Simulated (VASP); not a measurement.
# V2Br (P6/mmm) in VASP: further runs

Runs on V2Br. Level: PBE. Tasks: relaxation of cell and atoms.

Program: VASP 6.6.1. These are calculated values, not measurements. Logs are shortened: lines on timing, memory, paths and dates and some standing lists are left out, and cuts for length are marked.

## 1. The cell of the first run

The structure is hexagonal, space group P6/mmm (No. 191). Conventional cell: a = 3.817 Å, b = 3.817 Å, c = 4.121 Å, α = 90.00°, β = 90.00°, γ = 120.00°. Within 2.9 Å of V (site symmetry -6m2) lie 3 V at 2.20 Å. Br (site symmetry 6/mmm) has 12 V at 3.02 Å and 8 Br at 3.82 to 4.12 Å within 4.2 Å.

## 2. Relaxation of cell and atoms, PBE

INCAR

```
SYSTEM = V2Br
ALGO = Normal
EDIFF = 1E-6
EDIFFG = -0.04
ENCUT = 600
GGA = PE
IBRION = 2
ISIF = 3
ISMEAR = 0
LASPH = .True.
LCHARG = .False.
LREAL = .False.
LWAVE = .False.
NELM = 80
NSW = 90
PREC = Accurate
SIGMA = 0.1
```

KPOINTS

```
k-points
0
Gamma
  6 6 4
  0 0 0
```

POSCAR

```
V2Br
1.0
    3.8168427255      0.0000000000      0.0000000000
   -1.9084213628      3.3054827626      0.0000000000
    0.0000000000      0.0000000000      4.1211757003
V Br
2 1
Direct
    0.3333333333      0.6666666667      0.5000000000
    0.6666666667      0.3333333333      0.5000000000
    0.0000000000      0.0000000000      0.0000000000
```

Potentials or basis: VASP PAW PBE potentials, release 64 (V_sv, Br).

Started as:

```
cat potpaw_PBE.64/V_sv/POTCAR potpaw_PBE.64/Br/POTCAR > POTCAR
mpirun -np 1 vasp_std > vasp.out
```

OUTCAR:

```text
SYSTEM = V2Br
   EDIFF = 1E-6
   EDIFFG = -0.04
   ENCUT = 600
   GGA = PE
   IBRION = 2
   ISIF = 3
   ISMEAR = 0
   LASPH = .True.
   LREAL = .False.
   NELM = 80
   NSW = 90
   PREC = Accurate

 ion  position               nearest neighbor table
   1  0.333  0.667  0.500-   2 2.20   2 2.20   2 2.20
   2  0.667  0.333  0.500-   1 2.20   1 2.20   1 2.20
   3  0.000  0.000  0.000-

  LATTYP: Found a hexagonal cell.
 ALAT       =     3.8168427255
 C/A-ratio  =     1.0797342193

  Lattice vectors:

 A1 = (   3.8168427255,   0.0000000000,   0.0000000000)
 A2 = (  -1.9084213628,   3.3054827626,   0.0000000000)
 A3 = (   0.0000000000,   0.0000000000,   4.1211757003)

Analysis of symmetry for initial positions (statically):
=====================================================================
 Subroutine PRICEL returns:
 Original cell was already a primitive cell.

 Routine SETGRP: Setting up the symmetry group for a
 hexagonal supercell.

 Subroutine GETGRP returns: Found 24 space group operations
 (whereof 24 operations were pure point group operations)
 out of a pool of 24 trial point group operations.

The static configuration has the point symmetry D_6h.

Analysis of symmetry for dynamics (positions and initial velocities):
=====================================================================
 Subroutine PRICEL returns:
 Original cell was already a primitive cell.

 Routine SETGRP: Setting up the symmetry group for a
 hexagonal supercell.

 Subroutine GETGRP returns: Found 24 space group operations
 (whereof 24 operations were pure point group operations)
 out of a pool of 24 trial point group operations.

The dynamic configuration has the point symmetry D_6h.

 Subroutine INISYM returns: Found 24 space group operations
 (whereof 24 operations are pure point group operations),
 and found     1 'primitive' translations

----------------------------------------------------------------------------------------

                                     Primitive cell

  volume of cell :      51.9948

  direct lattice vectors                    reciprocal lattice vectors
     3.816842725  0.000000000  0.000000000     0.261996648  0.151263835  0.000000000
    -1.908421363  3.305482763  0.000000000     0.000000000  0.302527670  0.000000000
     0.000000000  0.000000000  4.121175700     0.000000000  0.000000000  0.242649203

  length of vectors
     3.816842725  3.816842726  4.121175700     0.302527670  0.302527670  0.242649203

  position of ions in fractional coordinates (direct lattice)
     0.333333333  0.666666667  0.500000000
     0.666666667  0.333333333  0.500000000
     0.000000000  0.000000000  0.000000000

  ion indices of the primitive-cell ions
   primitive index   ion index
                 1           1
                 2           2
                 3           3

----------------------------------------------------------------------------------------

 KPOINTS: k-points

Automatic generation of k-mesh.
 Grid dimensions read from file:
 generate k-points for:    6    6    4

 Generating k-lattice:

  Cartesian coordinates                     Fractional coordinates (reciprocal lattice)
     0.043666108  0.025210639  0.000000000     0.166666667 -0.000000000  0.000000000
     0.000000000  0.050421278  0.000000000     0.000000000  0.166666667  0.000000000
     0.000000000  0.000000000  0.060662301     0.000000000  0.000000000  0.250000000

  Length of vectors
     0.050421278  0.050421278  0.060662301

  Shift w.r.t. Gamma in fractional coordinates (k-lattice)
     0.000000000  0.000000000  0.000000000

 Subroutine IBZKPT returns following result:
 ===========================================

 Found     21 irreducible k-points:

 Following reciprocal coordinates:
            Coordinates               Weight
  0.000000  0.000000  0.000000      1.000000
  0.166667 -0.000000  0.000000      6.000000
  0.333333  0.000000  0.000000      6.000000
  0.500000  0.000000  0.000000      3.000000
  0.166667  0.166667  0.000000      6.000000
  0.333333  0.166667  0.000000     12.000000
[... 13 lines left out ...]
  0.333333  0.166667  0.500000     12.000000
  0.333333  0.333333  0.500000      2.000000
   k-points           NKPTS =     21   k-points in BZ     NKDIM =     21   number of bands    NBANDS=     20
   number of dos      NEDOS =    301   number of ions     NIONS =      3
   total plane-waves  NPLWV =  32400
   dimension x,y,z NGX =    30 NGY =   30 NGZ =   36
   dimension x,y,z NGXF=    60 NGYF=   60 NGZF=   72
   ions per type =               2   1
   NGX,Y,Z   is equivalent  to a cutoff of  13.07, 13.07, 14.52 a.u.
   NGXF,Y,Z  is equivalent  to a cutoff of  26.13, 26.13, 29.04 a.u.
 SYSTEM =  V2Br
   PREC   = accura    normal or accurate (medium, high low for compatibility)
   ISTART =      0    job   : 0-new  1-cont  2-samecut
   ICHARG =      2    charge: 1-file 2-atom 10-const
   ISPIN  =      1    spin polarized calculation?
   LNONCOLLINEAR =      F non collinear calculations
   LSORBIT =      F    spin-orbit coupling
   LASPH  =      T    aspherical Exc in radial PAW
   ENCUT  =  600.0 eV  44.10 Ry    6.64 a.u.   7.62  7.62  8.23*2*pi/ulx,y,z
   NELM   =     80;   NELMIN=  2; NELMDL= -5     # of ELM steps
   EDIFF  = 0.1E-05   stopping-criterion for ELM
   LREAL  =      F    real-space projection
   EDIFFG = -.4E-01   stopping-criterion for IOM
   NSW    =     90    number of steps for IOM
   IBRION =      2    ionic relax: 0-MD 1-quasi-New 2-CG
   NFREE  =      1    steps in history (QN), initial steepest desc. (CG)
   ISIF   =      3    stress and relaxation
   ISYM   =      2    0-nonsym 1-usesym 2-fastsym
   POTIM  = 0.5000    time-step for ionic-motion
   TEBEG  =    0.0;   TEEND  =   0.0 temperature during run
   PSTRESS=    0.0 pullay stress
   NELECT =      33.0000    total number of electrons
   NUPDOWN=      -1.0000    fix difference up-down
   EMIN   =  10.00;   EMAX   =-10.00  energy-range for DOS
   EFERMI =   0.00;   METHOD = LEGACY
   ISMEAR =     0;   SIGMA  =   0.10  broadening in eV -4-tet -1-fermi 0-gaus
   EFERMI_NEDOS =   21; number of points for ismear=-14 and -15
   IALGO  =     38    algorithm
   IMIX   =      4    mixing-type and parameters
     AMIX     =   0.40;   BMIX     =  1.00
     AMIX_MAG =   1.60;   BMIX_MAG =  1.00
  volume/ion in A,a.u.               =      17.33       116.96
  Fermi-wavevector in a.u.,A,eV,Ry     =   1.406888  2.658632 26.930454  1.979333
  Thomas-Fermi vector in A             =   2.529202
   LORBIT       =      0    0 simple, 1 ext, 2 COOP (PROOUT), +10 PAW based schemes
   GGA     = PE    functional components
   LHFCALC =     F    Hartree Fock is set to
   AEXX    =    0.0000 exact exchange contribution
   IVDW    =     0    specifies the selected vdW correction
   LEPSILON=     F    determine dielectric tensor
   LRPA    =     F    only Hartree local field effects (RPA)
 conjugate gradient relaxation of ions
 non-spin polarized calculation
 Gauss-broadening in eV      SIGMA  =   0.10
  energy-cutoff  :      600.00
  volume of cell :       51.99
 maximum number of plane-waves:      1758
   NGX = 15   NGY = 15   NGZ = 17

--------------------------------------- Ionic step        1  -------------------------------------------

 number of electron      33.0000013 magnetization

 Free energy of the ion-electron system (eV)
  ---------------------------------------------------
  ext. energy  EPLUGINS =         0.00000000
  ---------------------------------------------------
  free energy    TOTEN  =       -15.89770009 eV

  energy without entropy =      -15.87480281  energy(sigma->0) =      -15.88625145

------------------------ aborting loop because EDIFF is reached ----------------------------------------

  FORCE on cell =-STRESS in cart. coord.  units (eV):
  Direction    XX          YY          ZZ          XY          YZ          ZX
  --------------------------------------------------------------------------------------
  -------------------------------------------------------------------------------------
  Total        2.6328479      2.6328479     -0.2192034     -0.0000000     -0.0000000      0.0000000
  in kB       81.1289897     81.1289897     -6.7545693     -0.0000000     -0.0000000      0.0000000
  external PRESSURE =      51.8344701 kB  Pullay stress =       0.0000000 kB
[... 92 lines left out ...]
  FREE ENERGIE OF THE ION-ELECTRON SYSTEM (eV)
  ---------------------------------------------------
  free  energy   TOTEN  =       -16.0061207396 eV

  energy  without entropy=      -15.9853898242  energy(sigma->0) =      -15.99575528

 E-fermi :  10.5313     XC(G=0): -12.4334

 val. band max:       10.4996372366   @ k =   0.3333   0.1667   0.2500
 cond. band min:      10.5804573747   @ k =   0.1667   0.1667   0.2500
 fundamental gap:      0.0808201380
 Fermi energy:        10.5312915034

 k-point     1 :       0.0000    0.0000    0.0000
  band No.  band energies     occupation
      1     -53.6106      2.00000
      2     -53.4121      2.00000
      3     -27.6888      2.00000
      4     -27.6888      2.00000
      5     -27.2493      2.00000
      6     -27.1211      2.00000
[... 12 lines left out ...]
     19      12.8747      0.00000
[... 444 lines left out ...]
      4     -27.6930      2.00000
      5     -27.6930      2.00000
      6     -27.3431      2.00000
[... 12 lines left out ...]
     19      11.5705      0.00000
     20      11.5705      0.00000

[... ionic steps 4 to 17 ...]

--------------------------------------- Ionic step       18  -------------------------------------------

 number of electron      32.9999974 magnetization

------------------------ aborting loop because EDIFF is reached ----------------------------------------

  FORCE on cell =-STRESS in cart. coord.  units (eV):
  Direction    XX          YY          ZZ          XY          YZ          ZX
  --------------------------------------------------------------------------------------
  -------------------------------------------------------------------------------------
  Total       -0.0709706     -0.0709706      0.2279934      0.0000000     -0.0000000      0.0000000
  in kB       -2.3398460     -2.3398460      7.5167651      0.0000000     -0.0000000      0.0000000
  external PRESSURE =       0.9456910 kB  Pullay stress =       0.0000000 kB
[... 59 lines left out ...]
  energy  without entropy=      -16.6238853390  energy(sigma->0) =      -16.63808528

--------------------------------------- Ionic step       20  -------------------------------------------

 number of electron      32.9999974 magnetization

 Free energy of the ion-electron system (eV)
  ---------------------------------------------------
  ext. energy  EPLUGINS =         0.00000000
  ---------------------------------------------------
  free energy    TOTEN  =       -16.65243209 eV

  energy without entropy =      -16.62384279  energy(sigma->0) =      -16.63813744

 E-fermi :   8.9849     XC(G=0): -11.7743

 val. band max:        8.9579635697   @ k =   0.3333   0.1667   0.2500
 cond. band min:       8.9901528848   @ k =   0.1667   0.1667   0.2500
 fundamental gap:      0.0321893151
 Fermi energy:         8.9848878937

 k-point     1 :       0.0000    0.0000    0.0000
  band No.  band energies     occupation
      1     -55.1958      2.00000
      2     -55.0249      2.00000
      3     -29.2097      2.00000
      4     -29.2097      2.00000
      5     -29.0577      2.00000
      6     -28.9363      2.00000
[... 12 lines left out ...]
     19       9.4229      0.00000
[... 489 lines left out ...]
  FREE ENERGIE OF THE ION-ELECTRON SYSTEM (eV)
  ---------------------------------------------------
  free  energy   TOTEN  =       -16.6524320864 eV

  energy  without entropy=      -16.6238427872  energy(sigma->0) =      -16.63813744

 reached required accuracy - stopping structural energy minimisation
```

It took 7.6 min on 1 thread of Intel Xeon 8259CL, shared host; peak memory 0.2 GiB.

What came out:

```
Free energy                           : -16.6524 eV
Relaxed volume                        : 16.23 Å³/atom
Relaxed cell                          : a = 4.378 Å, b = 4.378 Å, c = 2.933 Å, α = 90.00°, β = 90.00°, γ = 120.00°
Space group after relaxing (to 0.1 Å) : P6/mmm (No. 191)
Pressure after relaxing               : -0.2 GPa
Band gap on the k mesh                : zero (an odd number of electrons rules out a gap without spin polarisation)
```

Final structure:
```cif
data_structure
_symmetry_space_group_name_H-M 'P 1'
_symmetry_Int_Tables_number 1
_cell_length_a 4.3782
_cell_length_b 4.3782
_cell_length_c 2.9327
_cell_angle_alpha 90.000
_cell_angle_beta 90.000
_cell_angle_gamma 120.000
_cell_volume 48.68
loop_
_atom_site_label
_atom_site_type_symbol
_atom_site_fract_x
_atom_site_fract_y
_atom_site_fract_z
_atom_site_occupancy
V1 V 0.33333 0.66667 0.50000 1
V2 V 0.66667 0.33333 0.50000 1
Br1 Br 0.00000 0.00000 0.00000 1
```

Caveat: the k points lie up to 0.54 Å⁻¹ apart in the final cell, too coarse for converged energies and pressures of a metal; a cell axis changed by over 15 % at a fixed basis, so the end point is rough; the run has no spin polarisation.

## 3. Relaxation of cell and atoms, PBE

This run uses another cell than the first one, of 16.20 Å³/atom.

INCAR

```
  PREC = Accurate
  ENCUT = 600
  EDIFF = 1E-6
  ISMEAR = 0
  SIGMA = 0.1
  LREAL = False
  LASPH = True
  NELM = 60
  ALGO = Normal
  ISIF = 3
  LWAVE = False
  LCHARG = False
  GGA = PE
  IBRION = 2
  NSW = 90
  EDIFFG = -0.04
```

KPOINTS

```
Automatic mesh
0
Gamma
  6 6 6
```

POSCAR

```
V2Br
1.0
    4.3726619035      0.0000000000      0.0000000000
   -2.1863309517      3.7868362906      0.0000000000
    0.0000000000      0.0000000000      2.9347906963
V Br
2 1
Direct
    0.3333333333      0.6666666667      0.5000000000
    0.6666666667      0.3333333333      0.5000000000
    0.0000000000      0.0000000000      0.0000000000
```

Potentials or basis: VASP PAW PBE potentials, release 64 (V_sv, Br).

Started as:

```
cat potpaw_PBE.64/V_sv/POTCAR potpaw_PBE.64/Br/POTCAR > POTCAR
mpirun -np 1 vasp_std > vasp.out
```

OUTCAR:

```text
PREC = Accurate
   ENCUT = 600
   EDIFF = 1E-6
   ISMEAR = 0
   LREAL = False
   LASPH = True
   NELM = 60
   ISIF = 3
   GGA = PE
   IBRION = 2
   NSW = 90
   EDIFFG = -0.04

 ion  position               nearest neighbor table
   1  0.333  0.667  0.500-   2 2.52   2 2.52   2 2.52
   2  0.667  0.333  0.500-   1 2.52   1 2.52   1 2.52
   3  0.000  0.000  0.000-

  LATTYP: Found a hexagonal cell.
 ALAT       =     4.3726619035
 C/A-ratio  =     0.6711679890

  Lattice vectors:

 A1 = (   4.3726619035,   0.0000000000,   0.0000000000)
 A2 = (  -2.1863309517,   3.7868362906,   0.0000000000)
 A3 = (   0.0000000000,   0.0000000000,   2.9347906963)

Analysis of symmetry for initial positions (statically):
=====================================================================
 Subroutine PRICEL returns:
 Original cell was already a primitive cell.

 Routine SETGRP: Setting up the symmetry group for a
 hexagonal supercell.

 Subroutine GETGRP returns: Found 24 space group operations
 (whereof 24 operations were pure point group operations)
 out of a pool of 24 trial point group operations.
[... 208 lines left out ...]
  ext. energy  EPLUGINS =         0.00000000
  ---------------------------------------------------
  free energy    TOTEN  =       -16.70341734 eV

  energy without entropy =      -16.68747638  energy(sigma->0) =      -16.69544686

 E-fermi :   9.0093     XC(G=0): -11.8034

 val. band max:        9.0043636906   @ k =   0.3333   0.1667   0.0000
 cond. band min:       9.0279794988   @ k =   0.1667   0.1667   0.3333
 fundamental gap:      0.0236158082
 Fermi energy:         9.0093466722

 k-point     1 :       0.0000    0.0000    0.0000
  band No.  band energies     occupation
      1     -55.1227      2.00000
      2     -54.9490      2.00000
      3     -29.1468      2.00000
      4     -29.1468      2.00000
      5     -28.9661      2.00000
      6     -28.8431      2.00000
[... 541 lines left out ...]
     19      10.1939      0.00000
     20      10.5710      0.00000

 [... further k-points ...]
[... 5 lines left out ...]
  --------------------------------------------------------------------------------------
  -------------------------------------------------------------------------------------
  Total        0.0717833      0.0717833      0.0281399      0.0000000     -0.0000000     -0.0000000
  in kB        2.3751836      2.3751836      0.9311011      0.0000000     -0.0000000     -0.0000000
  external PRESSURE =       1.8938228 kB  Pullay stress =       0.0000000 kB

 VOLUME and BASIS-vectors are now :
 -----------------------------------------------------------------------------
  energy-cutoff  :      600.00
  volume of cell :       48.42
      direct lattice vectors                 reciprocal lattice vectors
     4.372333662 -0.000000000  0.000000000     0.228710816  0.132046251  0.000000000
    -2.186166831  3.786552025  0.000000000     0.000000000  0.264092502  0.000000000
     0.000000000 -0.000000000  2.924688061    -0.000000000 -0.000000000  0.341916806

 POSITION                                       TOTAL-FORCE (eV/Angst)
 -----------------------------------------------------------------------------------
     -0.00000      2.52437      1.46234        -0.000000     -0.000000      0.000000
      2.18617      1.26218      1.46234         0.000000      0.000000      0.000000
      4.37233     -0.00000      2.92469        -0.000000     -0.000000      0.000000
 -----------------------------------------------------------------------------------
    total drift:                                0.000000      0.000000     -0.000000

  FREE ENERGIE OF THE ION-ELECTRON SYSTEM (eV)
  ---------------------------------------------------
  free  energy   TOTEN  =       -16.7034173370 eV

  energy  without entropy=      -16.6874763776  energy(sigma->0) =      -16.69544686

 reached required accuracy - stopping structural energy minimisation
```

OSZICAR:

```text
N       E                     dE             d eps       ncg     rms          rms(c)
DAV:   1     0.435834601796E+03    0.43583E+03   -0.21062E+04  1160   0.192E+03
DAV:   2     0.896026295006E+01   -0.42687E+03   -0.42039E+03  1124   0.575E+02
DAV:   3    -0.169108868908E+02   -0.25871E+02   -0.24839E+02  1536   0.134E+02
DAV:   4    -0.177993289717E+02   -0.88844E+00   -0.86468E+00  1380   0.212E+01
[... 12 lines left out ...]
DAV:   3    -0.167035923177E+02    0.11489E-02   -0.49894E-03  1296   0.608E-01    0.122E-01
DAV:   4    -0.167034286353E+02    0.16368E-03   -0.65014E-04  1396   0.202E-01    0.860E-02
DAV:   5    -0.167034225553E+02    0.60800E-05   -0.22082E-05  1452   0.421E-02    0.632E-02
DAV:   6    -0.167034175121E+02    0.50432E-05   -0.17394E-05  1280   0.401E-02    0.802E-03
DAV:   7    -0.167034173370E+02    0.17513E-06   -0.49825E-07   700   0.714E-03
   2 F= -.16703417E+02 E0= -.16695447E+02  d E =-.291218E-03
```

CONTCAR:

```text
V2Br
   1.00000000000000
     4.3723336624088089   -0.0000000000000043    0.0000000000000000
    -2.1861668311544120    3.7865520254764631    0.0000000000000000
     0.0000000000000000   -0.0000000000000000    2.9246880608148307
  V               Br
     2     1
Direct
     0.3333333332999970    0.6666666667000030    0.5000000000000000
     0.6666666667000030    0.3333333332999970    0.5000000000000000
     1.0000000000000000    0.0000000000000000    1.0000000000000000

  0.00000000E+00  0.00000000E+00  0.00000000E+00
  0.00000000E+00  0.00000000E+00  0.00000000E+00
  0.00000000E+00  0.00000000E+00  0.00000000E+00
```

Run time: 43 s. Hardware: 1 thread of Intel Xeon 8259CL, shared host; peak memory 0.2 GiB.

What came out:

* Free energy: -16.7034 eV
* Relaxed volume: 16.14 Å³/atom
* Relaxed cell: a = 4.372 Å, b = 4.372 Å, c = 2.925 Å, α = 90.00°, β = 90.00°, γ = 120.00°
* Space group after relaxing (to 0.1 Å): P6/mmm (No. 191)
* Energy gained by relaxing: 0.1 meV/atom
* Ionic steps: 2
* Pressure after relaxing: 0.2 GPa
* Band gap on the k mesh: zero (an odd number of electrons rules out a gap without spin polarisation)

Step by step:
```csv
step,energy change (eV),largest force (eV/Å),pressure (GPa),volume (Å³)
1,0.0000,0.0000,-0.25,48.60
2,-0.0003,0.0000,0.19,48.42
```

Final structure:
```cif
data_structure
_symmetry_space_group_name_H-M 'P 1'
_symmetry_Int_Tables_number 1
_cell_length_a 4.3723
_cell_length_b 4.3723
_cell_length_c 2.9247
_cell_angle_alpha 90.000
_cell_angle_beta 90.000
_cell_angle_gamma 120.000
_cell_volume 48.42
loop_
_atom_site_label
_atom_site_type_symbol
_atom_site_fract_x
_atom_site_fract_y
_atom_site_fract_z
_atom_site_occupancy
V1 V 0.33333 0.66667 0.50000 1
V2 V 0.66667 0.33333 0.50000 1
Br1 Br 0.00000 0.00000 0.00000 1
```

Caveat: the run has no spin polarisation.

The gap in the log of VASP goes by the Fermi energy; the results here count the filled bands.